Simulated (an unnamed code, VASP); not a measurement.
One calculation of GaN, two programs

```
CELL_PARAMETERS angstrom
3.18310 0.00000 0.00000
-1.59155 2.75664 0.00000
0.00000 0.00000 5.18360
ATOMIC_POSITIONS crystal
Ga 0.33333 0.66667 0.99911
Ga 0.66667 0.33333 0.49911
N 0.31520 0.63039 0.37589
N 0.66667 0.33333 0.87589
```

Alike in both runs: task single point; functional r2SCAN; k mesh 12 × 12 × 6; occupations gaussian, width 0.05 eV; no spin polarisation.

|  | VASP | unnamed code |
| --- | --- | --- |
| version | VASP 6.6.1 | unnamed code |
| potentials or method | VASP PAW PBE potentials, release 64 (Ga_d, N) | scalar-relativistic, plane waves, PAW |
| plane-wave cutoff (eV) | 520 | 500 |
| valence electrons in the cell | 36 | 36 |

The unnamed code gave:

```
gap on the k mesh at the Fermi level (eV)                     : 2.28
least direct gap on the mesh (eV)                             : 2.28
pressure (GPa)                                                : 0.5
traceless stress, the component that is largest in VASP (GPa) : 3.28
rms of the force components (eV/Å)                            : 0.446
```

Question: Which values does VASP return?

Answer: gap on the k mesh at the Fermi level (eV): 2.27; least direct gap on the mesh (eV): 2.27; pressure (GPa): 1.6; traceless stress, the component that is largest in VASP (GPa): 3.45; rms of the force components (eV/Å): 0.456.

VASP's potentials were made for PBE, not for r2SCAN. Atom by atom the forces differ by 0.011 eV/Å (rms over components). With one functional, cell and mesh, what is left measures potentials, basis and numerics.

Run times:

|  | VASP | unnamed code |
| --- | --- | --- |
| wall time | not given | 31 s |
| run on | 1 core | 2 threads |
| processor | Intel Xeon 6975P-C (Granite Rapids) | virtual AMD Turin (Zen 5) |
| launch command | `mpirun -np 1 vasp_std > vasp.out` | `dft run input.yaml --threads 2 --pin off --max-ram 5120MiB --backend cpu --events-out ev --progress --plain --runs-dir out` |

Each time is that of a single run on a host shared with other jobs, which can slow it. A time includes anything else that the run computed. The unnamed code was a development build. These times show the scale of the cost.
